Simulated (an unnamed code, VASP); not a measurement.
# Ga4Sb3P in VASP and in the unnamed code

```
P Sb Ga
1.0
     6.92475    0.00000   -0.00348
     0.00000    4.20459    0.00000
    -0.00370    0.00000    7.28243
P Sb Ga
1 3 4
Direct
  0.99741 0.00000 0.33160
  0.00350 0.50000 0.83354
  0.49749 0.50000 0.17625
  0.50434 0.00000 0.65930
  0.34296 0.00000 0.33413
  0.38386 0.50000 0.83549
  0.88429 0.50000 0.18652
  0.88616 0.00000 0.64316
```

Alike in both runs: task single point; functional PBE; k mesh 4 × 6 × 4; occupations fermi-dirac, width 0.02 eV; no spin polarisation.

|  | VASP | unnamed code |
| --- | --- | --- |
| version | VASP 6.6.1 | unnamed code |
| potentials or method | VASP PAW PBE potentials, release 64 (P, Sb_d_GW, Ga_d) | plane waves, PAW |
| plane-wave cutoff (eV) | 500 | 420 |
| valence electrons in the cell | 102 | 102 |

|  | VASP | unnamed code | unnamed code less VASP |
| --- | --- | --- | --- |
| pressure (GPa) | 2.0 | 2.0 | -0.02 |
| rms of the force components (eV/Å) | 0.025 | 0.024 | -0.0006 |

Atom by atom the forces differ by 0.002 eV/Å (rms over components).

Neither program's run includes spin-orbit coupling.

How long it took:

- unnamed code: 40 s of wall time on 2 threads of an AMD EPYC 7R13 (Zen 3), started by `dft run input.yaml --threads 2 --pin off --max-ram 20275MiB --backend cpu --events-out ev --progress --plain --runs-dir out`.

Each run was timed once on a shared host, so it is rough. A time includes anything else that the run computed. The unnamed code was a development build.
